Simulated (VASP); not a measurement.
**Ba: single point with PBE**

Ba, a slab with vacuum:

```
Ba
1.0
     4.35177    0.00000    0.00000
    -1.45059    4.10289    0.00000
     0.00000    0.00000   30.65960
Ba
4
Direct
  0.25000 0.25000 0.32868
  0.75000 0.75000 0.44174
  0.25000 0.25000 0.55826
  0.75000 0.75000 0.67132
```

```json
{
  "Program": "VASP 6.6.1",
  "Task": "single point",
  "Functional": "PBE",
  "Potentials or basis": "VASP PAW PBE potentials, release 64 (Ba_sv)",
  "Cutoff": "520 eV",
  "k mesh": "9 × 9 × 1",
  "Occupations": "fermi-dirac, width 0.05 eV",
  "Spin": "no spin polarisation",
  "Dipole correction": "no",
  "Further INCAR settings": "ALGO = Normal; EDIFF = 1e-07; NBANDS = 28"
}
```

- Largest force: 0.010 eV/Å
- Band gap on the k mesh: zero (bands 20 and 21 overlap by 0.54 eV)

Forces in eV/Å, atoms in the order of the input:
```
Ba   0.000  0.000 -0.010
Ba   0.000  0.000  0.004
Ba   0.000  0.000 -0.004
Ba   0.000  0.000  0.010
```

Levels at points of the mesh, in eV from the Fermi level:
| k point | band 18 | band 19 | band 20 | band 21 | band 22 | band 23 |
| --- | --- | --- | --- | --- | --- | --- |
| (0.00, 0.00, 0.00) | -2.17 | -1.54 | -1.04 | 0.42 | 0.44 | 0.69 |

Wall time 6.1 min on 1 thread of AMD EPYC 9R45 96-Core Processor (Zen 5), on a shared host, peak memory 0.66 GiB.

Caveat: there is no dipole correction, which matters where the two faces differ; spin-orbit coupling is left out, which moves the levels of the heavy elements.
